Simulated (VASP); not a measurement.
# Mg3CO3 in VASP: a series of runs, part 2 of 2

VASP 6.6.1. Earlier steps stand in the parts before.

### Step 3. Single point, PBE, collinear spin

INCAR reads:

```
  ALGO = Fast
  DIPOL = 0.5 0.5 0.336
  EDIFF = 1E-7
  ENCUT = 520
  GGA = PE
  IDIPOL = 3
  ISIF = 2
  ISMEAR = 0
  ISPIN = 2
  LASPH = T
  LCHARG = T
  LDIPOL = T
  LELF = T
  LORBIT = 11
  LREAL = F
  LVACPOTAV = T
  LVHAR = T
  LWAVE = F
  MAGMOM = 0 0 0 0 0 0 2
  NBANDS = 27
  NELM = 150
  PREC = Accurate
  SIGMA = 0.05
```

KPOINTS reads:

```
k-points
0
Gamma
  9 9 1
```

POSCAR reads:

```
Mg3CO3
1.0
    3.0085896345      0.0000000000      0.0000000000
   -1.5042948172      2.6055150530      0.0000000000
    0.0000000000      0.0000000000     23.0789991983
O Mg C
3 3 1
Direct
    0.3333333333      0.6666666667      0.1733177408
    0.0000000000      0.0000000000      0.2797566348
    0.6666666667      0.3333333333      0.3878522578
    0.6666666667      0.3333333333      0.2265371878
    0.3333333333      0.6666666667      0.3281901435
    0.0000000000      0.0000000000      0.4367173425
    0.0000000000      0.0000000000      0.5220763299
```

Potentials or basis: VASP PAW PBE potentials, release 64 (O, Mg, C).

Launch:

```sh
> cat potpaw_PBE.64/O/POTCAR potpaw_PBE.64/Mg/POTCAR potpaw_PBE.64/C/POTCAR > POTCAR
> mpirun -np 1 vasp_std > vasp.out
```

OUTCAR:

```text
EDIFF = 1E-7
   ENCUT = 520
   GGA = PE
   ISIF = 2
   ISMEAR = 0
   ISPIN = 2
   LASPH = T
   LORBIT = 11
   LREAL = F
   NELM = 150
   PREC = Accurate

 ion  position               nearest neighbor table
   1  0.333  0.667  0.173-   4 2.13   4 2.13   4 2.13
   2  0.000  0.000  0.280-   5 2.07   5 2.07   5 2.07   4 2.13   4 2.13   4 2.13
   3  0.667  0.333  0.388-   6 2.07   6 2.07   6 2.07   5 2.22   5 2.22   5 2.22
   4  0.667  0.333  0.227-   1 2.13   2 2.13   1 2.13   2 2.13   2 2.13   1 2.13   5 2.92   5 2.92
                             5 2.92
   5  0.333  0.667  0.328-   2 2.07   2 2.07   2 2.07   3 2.22   3 2.22   3 2.22   4 2.92   4 2.92
                             4 2.92   6 3.05   6 3.05   6 3.05
   6  0.000  0.000  0.437-   7 1.97   3 2.07   3 2.07   3 2.07   5 3.05   5 3.05   5 3.05
   7  0.000  0.000  0.522-   6 1.97

  LATTYP: Found a hexagonal cell.
 ALAT       =     3.0085896345
 C/A-ratio  =     7.6710359345

  Lattice vectors:

 A1 = (   3.0085896345,   0.0000000000,   0.0000000000)
 A2 = (  -1.5042948172,   2.6055150530,   0.0000000000)
 A3 = (   0.0000000000,   0.0000000000,  23.0789991983)

Analysis of symmetry for initial positions (statically):
=====================================================================
 Subroutine PRICEL returns:
 Original cell was already a primitive cell.

 Routine SETGRP: Setting up the symmetry group for a
 hexagonal supercell.

 Subroutine GETGRP returns: Found  6 space group operations
 (whereof  6 operations were pure point group operations)
 out of a pool of 24 trial point group operations.

The static configuration has the point symmetry C_3v.

Analysis of symmetry for dynamics (positions and initial velocities):
=====================================================================
 Subroutine PRICEL returns:
 Original cell was already a primitive cell.

 Routine SETGRP: Setting up the symmetry group for a
 hexagonal supercell.

 Subroutine GETGRP returns: Found  6 space group operations
 (whereof  6 operations were pure point group operations)
 out of a pool of 24 trial point group operations.

The dynamic configuration has the point symmetry C_3v.

Analysis of structural, dynamic, and magnetic symmetry:
=====================================================================
 Subroutine PRICEL returns:
 Original cell was already a primitive cell.

 Routine SETGRP: Setting up the symmetry group for a
 hexagonal supercell.

 Subroutine GETGRP returns: Found  6 space group operations
 (whereof  6 operations were pure point group operations)
 out of a pool of 24 trial point group operations.

The overall configuration has the point symmetry C_3v.

 Subroutine INISYM returns: Found  6 space group operations
 (whereof  6 operations are pure point group operations),
 and found     1 'primitive' translations

----------------------------------------------------------------------------------------

                                     Primitive cell

  volume of cell :     180.9146

  direct lattice vectors                    reciprocal lattice vectors
     3.008589634  0.000000000  0.000000000     0.332381654  0.191900638  0.000000000
    -1.504294817  2.605515053  0.000000000     0.000000000  0.383801275  0.000000000
[... 98 lines left out ...]
   EFERMI_NEDOS =   21; number of points for ismear=-14 and -15
   IALGO  =     68    algorithm
   IMIX   =      4    mixing-type and parameters
     AMIX     =   0.40;   BMIX     =  1.00
     AMIX_MAG =   1.60;   BMIX_MAG =  1.00
  volume/ion in A,a.u.               =      25.84       174.41
  Fermi-wavevector in a.u.,A,eV,Ry     =   0.878961  1.660996 10.511489  0.772573
  Thomas-Fermi vector in A             =   1.999119
   LORBIT       =     11    0 simple, 1 ext, 2 COOP (PROOUT), +10 PAW based schemes
   GGA     = PE    functional components
   LHFCALC =     F    Hartree Fock is set to
   AEXX    =    0.0000 exact exchange contribution
   IVDW    =     0    specifies the selected vdW correction
   LEPSILON=     F    determine dielectric tensor
   LRPA    =     F    only Hartree local field effects (RPA)
 spin polarized calculation
 RMM-DIIS sequential band-by-band and
 Gauss-broadening in eV      SIGMA  =   0.05
  energy-cutoff  :      520.00
  volume of cell :      180.91
 maximum number of plane-waves:      4908
 NGX is ok and might be reduce to    24

 dipolmoment           0.000000      0.000000      0.110688 electrons x Angstroem

 number of electron      28.0000003 magnetization       1.0339007

 dipolmoment           0.000000      0.000000     -0.140232 electrons x Angstroem

 Free energy of the ion-electron system (eV)
  ---------------------------------------------------
  ext. energy  EPLUGINS =         0.00000000
  ---------------------------------------------------
  free energy    TOTEN  =       -34.17305626 eV

  energy without entropy =      -34.16660616  energy(sigma->0) =      -34.16983121

 E-fermi :  -3.4639     XC(G=0):  -4.9516

 val. band max:       -3.4878903025   @ k =   0.2222   0.1111   0.0000
 cond. band min:      -3.4267154238   @ k =   0.2222   0.1111   0.0000
 fundamental gap:      0.0611748788
 Fermi energy:        -3.4639223985

 spin component 1

 k-point     1 :       0.0000    0.0000    0.0000
  band No.  band energies     occupation
      1     -23.0492      1.00000
      2     -22.1068      1.00000
      3     -19.1693      1.00000
      4     -14.0393      1.00000
      5      -9.8122      1.00000
      6      -7.7475      1.00000
[... 337 lines left out ...]
     25       8.0325      0.00000
     26       8.4461      0.00000
 Fermi energy:        -3.4639223985

 spin component 2

 k-point     1 :       0.0000    0.0000    0.0000
  band No.  band energies     occupation
      1     -23.0372      1.00000
      2     -22.1054      1.00000
      3     -19.1695      1.00000
      4     -13.0507      1.00000
      5      -9.7455      1.00000
      6      -7.6610      1.00000
[... 337 lines left out ...]
     25       8.0436      0.00000
     26       8.7025      0.00000
 [bands above 26 left out]

------------------------ aborting loop because EDIFF is reached ----------------------------------------

  FORCE on cell =-STRESS in cart. coord.  units (eV):
  Direction    XX          YY          ZZ          XY          YZ          ZX
  --------------------------------------------------------------------------------------
  -------------------------------------------------------------------------------------
  Total       -1.6486328     -1.6486328      2.8500168     -0.0000000      0.0000000      0.0000000
  in kB      -14.6002737    -14.6002737     25.2397171     -0.0000000      0.0000000      0.0000000
  external PRESSURE =      -1.3202767 kB  Pullay stress =       0.0000000 kB

 VOLUME and BASIS-vectors are now :
 -----------------------------------------------------------------------------
  energy-cutoff  :      520.00
  volume of cell :      180.91
      direct lattice vectors                 reciprocal lattice vectors
     3.008589634  0.000000000  0.000000000     0.332381654  0.191900638  0.000000000
    -1.504294817  2.605515053  0.000000000     0.000000000  0.383801275  0.000000000
     0.000000000  0.000000000 23.078999198     0.000000000  0.000000000  0.043329435

 POSITION                                       TOTAL-FORCE (eV/Angst)
 -----------------------------------------------------------------------------------
     -0.00000      1.73701      4.00000         0.000000     -0.000000      1.435008
      0.00000      0.00000      6.45650        -0.000000      0.000000      1.270740
      1.50429      0.86851      8.95124        -0.000000     -0.000000      0.167270
      1.50429      0.86851      5.22825        -0.000000      0.000000     -2.739769
     -0.00000      1.73701      7.57430        -0.000000      0.000000      0.157940
      0.00000      0.00000     10.07900        -0.000000      0.000000     -2.087384
      0.00000      0.00000     12.04900        -0.000000      0.000000      1.796194
 -----------------------------------------------------------------------------------
    total drift:                                0.000000      0.000000      0.000670

  FREE ENERGIE OF THE ION-ELECTRON SYSTEM (eV)
  ---------------------------------------------------
  free  energy   TOTEN  =       -34.1730562619 eV

  energy  without entropy=      -34.1666061562  energy(sigma->0) =      -34.16983121

 vacuum level on the upper side and lower side of the slab         3.339         6.576

 total charge

# of ion       s       p       d       tot
------------------------------------------
    1        1.594   3.218   0.000   4.811
    2        1.546   3.556   0.000   5.103
    3        1.548   3.523   0.000   5.071
    4        0.151   0.167   0.069   0.386
    5        0.148   0.171   0.074   0.393
    6        0.189   0.194   0.070   0.453
    7        1.017   1.036   0.000   2.054
--------------------------------------------------
tot          6.192  11.866   0.213  18.271

 magnetization (x)

# of ion       s       p       d       tot
------------------------------------------
    1        0.000  -0.000   0.000  -0.000
    2       -0.000   0.000   0.000   0.000
    3       -0.001   0.010   0.000   0.009
    4        0.000  -0.000   0.000  -0.000
    5       -0.000  -0.000   0.000  -0.000
    6        0.021   0.022   0.007   0.050
    7        0.041   0.469   0.000   0.510
--------------------------------------------------
tot          0.060   0.501   0.007   0.569
```

Run time: 19 min. Hardware: 1 thread of Oxide Virtual Turin-like, shared host; peak memory 0.43 GiB.

What came out:

- Free energy: -34.1731 eV
- Largest force: 2.740 eV/Å
- Net moment: 1.03 μB per cell
- Site moments: O -0.00, +0.00, +0.01; Mg -0.00, +0.05 (each value once); C +0.51 μB
- Valence electrons inside the program's atomic spheres: O 4.81, 5.10, 5.07; Mg 0.39, 0.45 (each value once); C 2.05

Forces in eV/Å, atoms in the order of the input:
```
O    0.000  0.000  1.435
O    0.000  0.000  1.271
O    0.000  0.000  0.167
Mg   0.000  0.000 -2.740
Mg   0.000  0.000  0.158
Mg   0.000  0.000 -2.087
C    0.000  0.000  1.796
```

Caveat: a moment this small can come from the mesh or the smearing.

### Step 4. Single point, PBE, collinear spin

INCAR reads:

```
SYSTEM = Mg3CO3
  ALGO = Fast
  DIPOL = 0.5 0.5 0.341
  EDIFF = 1E-7
  ENCUT = 520
  GGA = PE
  IDIPOL = 3
  ISIF = 2
  ISMEAR = 0
  ISPIN = 2
  LASPH = .True.
  LCHARG = .False.
  LDIPOL = .True.
  LORBIT = 11
  LREAL = .False.
  LWAVE = .False.
  MAGMOM = 0 0 0 0 0 0 2
  NBANDS = 27
  NELM = 150
  PREC = Accurate
  SIGMA = 0.05
```

KPOINTS reads:

```
k-points
0
Gamma
  9 9 1
  0 0 0
```

POSCAR, as its differences from that of step 3:

```diff
@@ -14,2 +14,2 @@
     0.0000000000      0.0000000000      0.4367173425
-    0.0000000000      0.0000000000      0.5220763299
+    0.0000000000      0.0000000000      0.5550067006
```

Potentials or basis: VASP PAW PBE potentials, release 64 (O, Mg, C).

Launch:

```sh
> cat potpaw_PBE.64/O/POTCAR potpaw_PBE.64/Mg/POTCAR potpaw_PBE.64/C/POTCAR > POTCAR
> mpirun -np 1 vasp_std > vasp.out
```

OUTCAR:

```text
SYSTEM = Mg3CO3
   EDIFF = 1E-7
   ENCUT = 520
   GGA = PE
   ISIF = 2
   ISMEAR = 0
   ISPIN = 2
   LASPH = .True.
   LORBIT = 11
   LREAL = .False.
   NELM = 150
   PREC = Accurate

 ion  position               nearest neighbor table
   1  0.333  0.667  0.173-   4 2.13   4 2.13   4 2.13
   2  0.000  0.000  0.280-   5 2.07   5 2.07   5 2.07   4 2.13   4 2.13   4 2.13
   3  0.667  0.333  0.388-   6 2.07   6 2.07   6 2.07   5 2.22   5 2.22   5 2.22
   4  0.667  0.333  0.227-   1 2.13   2 2.13   1 2.13   2 2.13   2 2.13   1 2.13   5 2.92   5 2.92
                             5 2.92
   5  0.333  0.667  0.328-   2 2.07   2 2.07   2 2.07   3 2.22   3 2.22   3 2.22   4 2.92   4 2.92
                             4 2.92   6 3.05   6 3.05   6 3.05
   6  0.000  0.000  0.437-   3 2.07   3 2.07   3 2.07   7 2.73   5 3.05   5 3.05   5 3.05
   7  0.000  0.000  0.555-   6 2.73

  LATTYP: Found a hexagonal cell.
 ALAT       =     3.0085896345
[... 936 lines left out ...]
      0.00000      0.00000     10.07900        -0.000000      0.000000      1.032515
      0.00000      0.00000     12.80900        -0.000000      0.000000     -1.347585
 -----------------------------------------------------------------------------------
    total drift:                                0.000000      0.000000      0.001155

  FREE ENERGIE OF THE ION-ELECTRON SYSTEM (eV)
  ---------------------------------------------------
  free  energy   TOTEN  =       -33.7490484235 eV

  energy  without entropy=      -33.7433448323  energy(sigma->0) =      -33.74619663

 vacuum level on the upper side and lower side of the slab         3.219         6.854

 total charge

# of ion       s       p       d       tot
------------------------------------------
    1        1.594   3.219   0.000   4.813
    2        1.547   3.554   0.000   5.101
    3        1.551   3.517   0.000   5.068
    4        0.151   0.167   0.069   0.387
    5        0.149   0.172   0.074   0.394
    6        0.170   0.150   0.050   0.370
    7        1.055   0.900   0.000   1.955
--------------------------------------------------
tot          6.217  11.678   0.192  18.088

 magnetization (x)

# of ion       s       p       d       tot
------------------------------------------
    1        0.000  -0.001   0.000  -0.001
    2       -0.000  -0.002   0.000  -0.002
    3       -0.003  -0.011   0.000  -0.014
    4        0.000  -0.000  -0.000   0.000
    5       -0.000  -0.000  -0.000  -0.000
    6        0.000   0.002   0.000   0.002
    7        0.018   0.384   0.000   0.403
--------------------------------------------------
tot          0.016   0.372   0.000   0.388
```

It took 6 min on 1 thread of Oxide Virtual Turin-like, shared host; peak memory 0.41 GiB.

Results:

* Free energy: -33.7490 eV
* Largest force: 3.013 eV/Å
* Net moment: 0.76 μB per cell
* Site moments: O -0.00, -0.01 (each value once); Mg +0.00, -0.00 (each value once); C +0.40 μB
* Valence electrons inside the program's atomic spheres: O 4.81, 5.10, 5.07; Mg 0.39, 0.37 (each value once); C 1.96

Forces on the atoms (eV/Å):
```
O    0.000  0.000  1.585
O    0.000  0.000  1.544
O    0.000  0.000  0.332
Mg   0.000  0.000 -3.013
Mg   0.000  0.000 -0.133
Mg   0.000  0.000  1.033
C    0.000  0.000 -1.348
```

Caveat: a moment this small can come from the mesh or the smearing.

### Step 5. The runs side by side

```tsv
cell	gap on the mesh (eV)	moment (μB)	largest force (eV/Å)
as given, atomic positions A	none	0.77	3.02
as given, atomic positions B	none	1.03	2.74
as given, atomic positions C	none	0.76	3.01
```

Alike in all rows: task single point; level PBE; potentials or basis VASP PAW PBE potentials, release 64 (O, Mg, C); spin collinear; k mesh 9 × 9 × 1; cutoff (eV) 520; smearing gaussian 0.05 eV.

Caveats: a moment this small can come from the mesh or the smearing.

Absolute energies hang on the potentials; compare differences alone.

The gap in the log of VASP goes by the Fermi energy; the results here count the filled bands.